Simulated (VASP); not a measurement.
# Hf (Pm-3m) in VASP: notebook, part 2 of 2

VASP 6.6.1.

### Step 4. Relaxation of cell and atoms, PBEsol, target pressure 120 GPa, at which the enthalpy is minimised

This run uses another cell than the first one, of 13.67 Å³/atom.

File INCAR:

```
ALGO = Normal ; EDIFF = 1E-7
EDIFFG = -0.005 ; ENCUT = 500
GGA = PS ; GGA_COMPAT = False
IBRION = 2 ; ISIF = 3
ISMEAR = -1 ; LASPH = True
LCHARG = False ; LREAL = False
LWAVE = False ; NELM = 120
NELMIN = 4 ; NSW = 60
PREC = Accurate ; PSTRESS = 1200.0
SIGMA = 0.08
```

File KPOINTS:

```
k-points
0
Gamma
  16 16 16
```

File POSCAR:

```
Hf
1.0
    2.3912162642      0.0000000000      0.0000000000
    0.0000000000      2.3912162642      0.0000000000
    0.0000000000      0.0000000000      2.3912162642
Hf
1
Direct
    0.0000000000      0.0000000000      0.0000000000
```

Potentials or basis: VASP PAW PBE potentials, release 64 (Hf_pv).

Started as:

```
> cat potpaw_PBE.64/Hf_pv/POTCAR > POTCAR
> mpirun -np 1 vasp_std > vasp.out
```

OUTCAR:

```text
EDIFF = 1E-7
   EDIFFG = -0.005
   ENCUT = 500
   GGA = PS
   IBRION = 2
   ISIF = 3
   ISMEAR = -1
   LASPH = True
   LREAL = False
   NELM = 120
   NELMIN = 4
   NSW = 60
   PREC = Accurate
   PSTRESS = 1200.0

 ion  position               nearest neighbor table
   1  0.000  0.000  0.000-

  LATTYP: Found a simple cubic cell.
 ALAT       =     2.3912162642

  Lattice vectors:

 A1 = (   2.3912162642,   0.0000000000,   0.0000000000)
 A2 = (   0.0000000000,   2.3912162642,   0.0000000000)
 A3 = (   0.0000000000,   0.0000000000,   2.3912162642)

Analysis of symmetry for initial positions (statically):
=====================================================================
[... 256 lines left out ...]

 E-fermi :   8.2341     XC(G=0): -13.7522

 val. band max:        8.1894469884   @ k =   0.5000   0.1250   0.1250
 cond. band min:       8.2471155322   @ k =   0.5000   0.2500   0.1250
 fundamental gap:      0.0576685437
 Fermi energy:         8.2341338513

 k-point     1 :       0.0000    0.0000    0.0000
  band No.  band energies     occupation
      1     -19.8507      2.00000
      2     -19.8507      2.00000
      3     -19.8507      2.00000
      4       0.4355      2.00000
      5       4.5819      2.00000
      6       4.5819      2.00000
      7      19.9420      0.00000
      8      19.9420      0.00000
      9      19.9420      0.00000
[... 265 lines left out ...]
 k-point    24 :       0.5000    0.1250    0.0000
  band No.  band energies     occupation
      1     -24.2625      2.00000
      2     -20.1145      2.00000
      3     -19.3051      2.00000
      4       5.8186      2.00000
      5       7.5668      1.99952
      6       7.6241      1.99903
      7      12.6136      0.00000
      8      14.0801      0.00000
      9      19.4018      0.00000

 [... further k-points ...]

------------------------ aborting loop because EDIFF is reached ----------------------------------------

  FORCE on cell =-STRESS in cart. coord.  units (eV):
  Direction    XX          YY          ZZ          XY          YZ          ZX
  --------------------------------------------------------------------------------------
  -------------------------------------------------------------------------------------
  Total       10.2726677     10.2726677     10.2726677      0.0000000      0.0000000      0.0000000
  in kB     1199.8790267   1199.8790267   1199.8790267      0.0000000      0.0000000      0.0000000
  external PRESSURE =      -0.1209733 kB  Pullay stress =    1200.0000000 kB
[... 20 lines left out ...]
  energy  without entropy=       -7.1243213123  energy(sigma->0) =       -7.13080560

  enthalpy is  TOTEN    =         3.1364135155 eV   P V=       10.2737033995

 reached required accuracy - stopping structural energy minimisation
```

OSZICAR:

```text
N       E                     dE             d eps       ncg     rms          rms(c)
DAV:   1     0.108564338606E+02    0.10856E+02   -0.62189E+03  3074   0.107E+03
DAV:   2    -0.697783408595E+01   -0.17834E+02   -0.16765E+02  4161   0.142E+02
DAV:   3    -0.725188956068E+01   -0.27406E+00   -0.27124E+00  3518   0.120E+01
DAV:   4    -0.725286543455E+01   -0.97587E-03   -0.97562E-03  3706   0.663E-01
[... 20 lines left out ...]
DAV:   3    -0.713728246880E+01    0.25309E-02   -0.74779E-03  3040   0.783E-01    0.287E-01
DAV:   4    -0.713729475295E+01   -0.12284E-04   -0.20300E-04  3488   0.105E-01    0.340E-02
DAV:   5    -0.713728928464E+01    0.54683E-05   -0.18643E-05  3100   0.387E-02    0.180E-02
DAV:   6    -0.713728986152E+01   -0.57687E-06   -0.72109E-07  3948   0.807E-03    0.261E-03
DAV:   7    -0.713728988401E+01   -0.22490E-07   -0.77864E-09  1580   0.850E-04
   3 F= 0.31364135E+01 E0= 0.31428978E+01  d E =-.208309E-03
```

CONTCAR:

```text
Hf
   1.00000000000000
     2.3937867198945693   -0.0000000000000000   -0.0000000000000000
     0.0000000000000000    2.3937867198945693    0.0000000000000000
     0.0000000000000000    0.0000000000000000    2.3937867198945693
  Hf
     1
Direct
     0.0000000000000000    0.0000000000000000    0.0000000000000000

  0.00000000E+00  0.00000000E+00  0.00000000E+00
```

Wall time 30 s (1 thread of Intel Xeon 8481C, shared host); peak memory 0.14 GiB.

What came out:

```
Free energy                                                : -7.1373 eV
Relaxed volume                                             : 13.72 Å³/atom
Relaxed cell                                               : a = 2.394 Å, b = 2.394 Å, c = 2.394 Å, α = 90.00°, β = 90.00°, γ = 90.00°
Space group after relaxing (to 0.1 Å)                      : Pm-3m (No. 221)
Energy change on relaxing (the run minimises the enthalpy) : -33.3 meV/atom
Ionic steps                                                : 3
Pressure after relaxing                                    : 120.0 GPa
Band gap on the k mesh                                     : zero (bands 5 and 6 overlap by 5.50 eV)
```

Step by step:
```csv
step,energy change (eV),largest force (eV/Å),pressure (GPa),volume (Å³)
1,0.0000,0.0000,121.56,13.67
2,-0.1930,0.0000,112.52,13.94
3,-0.0333,0.0000,119.99,13.72
```

Final structure:
```cif
data_structure
_symmetry_space_group_name_H-M 'P 1'
_symmetry_Int_Tables_number 1
_cell_length_a 2.3938
_cell_length_b 2.3938
_cell_length_c 2.3938
_cell_angle_alpha 90.000
_cell_angle_beta 90.000
_cell_angle_gamma 90.000
_cell_volume 13.72
loop_
_atom_site_label
_atom_site_type_symbol
_atom_site_fract_x
_atom_site_fract_y
_atom_site_fract_z
_atom_site_occupancy
Hf1 Hf 0.00000 0.00000 0.00000 1
```

Levels at points of the mesh, in eV from the Fermi level:
```tsv
k point	band 2	band 3	band 4	band 5	band 6	band 7	band 8	band 9
(0.00, 0.00, 0.00)	-28.08	-28.08	-7.80	-3.65	-3.65	11.71	11.71	11.71
(0.50, 0.00, 0.00)	-27.60	-27.60	-3.11	-1.86	1.86	4.17	4.17	12.65
(0.50, 0.50, 0.00)	-31.81	-27.16	-6.87	-0.28	5.83	5.83	9.40	9.40
(0.50, 0.50, 0.50)	-31.12	-31.12	-4.03	-4.03	-4.03	6.63	14.40	17.43
```

Caveat: the cell is relaxed towards a set pressure, so the run minimises the enthalpy, not the energy; the PAW data sets were made with another functional, which shifts forces and pressure a little; spin-orbit coupling is left out, which moves the levels of the heavy elements.

### Step 5. The runs side by side

| task | cell | gap on the mesh (eV) | pressure (GPa) |
| --- | --- | --- | --- |
| relaxation of cell and atoms | relaxed to 120 GPa from a = 2.398 Å, 1 atom | none | 120.0 |
| single point | a = 2.398 Å, 1 atom | none | 117.7 |
| relaxation of cell and atoms | relaxed to 120 GPa from a = 2.391 Å, 1 atom | none | 120.0 |

Alike in all rows: level PBEsol; potentials or basis VASP PAW PBE potentials, release 64 (Hf_pv); no spin polarisation; k mesh 16 × 16 × 16; cutoff (eV) 500; smearing fermi-dirac 0.08 eV.

Caveats: the PAW data sets were made with another functional, which shifts forces and pressure a little; spin-orbit coupling is left out, which moves the levels of the heavy elements; the cell is relaxed towards a set pressure, so the run minimises the enthalpy, not the energy (at least some runs); the cell stands under pressure (at least some runs).

Absolute energies hang on the potentials; compare differences alone.

The gap in the log of VASP goes by the Fermi energy; the results here count the filled bands.